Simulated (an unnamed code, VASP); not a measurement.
**Two plane-wave programs on CuO**

```
Cu O
1.0
     4.19951    0.00000    0.00000
     0.00000    4.18256    0.00000
    -0.00655    0.00000    5.17345
Cu O
4 4
Direct
  0.25000 0.75000 0.50000
  0.25000 0.25000 0.00000
  0.75000 0.25000 0.50000
  0.75000 0.75000 0.00000
  0.50000 0.99965 0.25000
  0.50000 0.00035 0.75000
  0.00000 0.49965 0.25000
  0.00000 0.50035 0.75000
```

Alike in both runs: task single point; functional PBE; k mesh 8 × 8 × 8; occupations gaussian, width 0.1 eV; no spin polarisation; Hubbard terms Cu d U = 4.0 eV.

```csv
,VASP,unnamed code
version,VASP 6.6.1,unnamed code
potentials or method,"VASP PAW PBE potentials, release 64 (Cu, O)","scalar-relativistic, plane waves, PAW"
plane-wave cutoff (eV),600,420
valence electrons in the cell,68,100
```

|  | VASP | unnamed code | unnamed code less VASP |
| --- | --- | --- | --- |
| gap on the k mesh at the Fermi level (eV) | none | none | - |
| pressure (GPa) | -3.5 | 0.0 | +3.47 |
| traceless stress, the component that is largest in VASP (GPa) | -0.40 | 0.00 | +0.406 |

The programs project onto different local orbitals, so the same U acts differently, and such runs can settle in different states. A gap of «none» marks a metal or a gap that the smearing closes. VASP's potentials hold 68 valence electrons a cell and the unnamed code's 100, so a difference there can come from the potentials and not from the codes. The unnamed code's warnings: filled band counts differ across k points.

Run times:

|  | VASP | unnamed code |
| --- | --- | --- |
| wall time | not given | 82 s |
| run on | 4 cores (one MPI rank each) | 1 thread |
| processor | Intel Xeon Platinum 8259CL (Skylake/Cascade Lake) | Intel Xeon Platinum 8259CL (Skylake/Cascade Lake) |
| launch command | `mpirun -np 4 vasp_std > vasp.out` | `dft run input.yaml --threads 1 --pin off --max-ram 2560MiB --backend cpu --events-out ev --progress --plain --runs-dir out` |

Each time is that of a single run on a shared host, so it is rough. A run may also have computed things that aren't shown. The unnamed code was a development build.
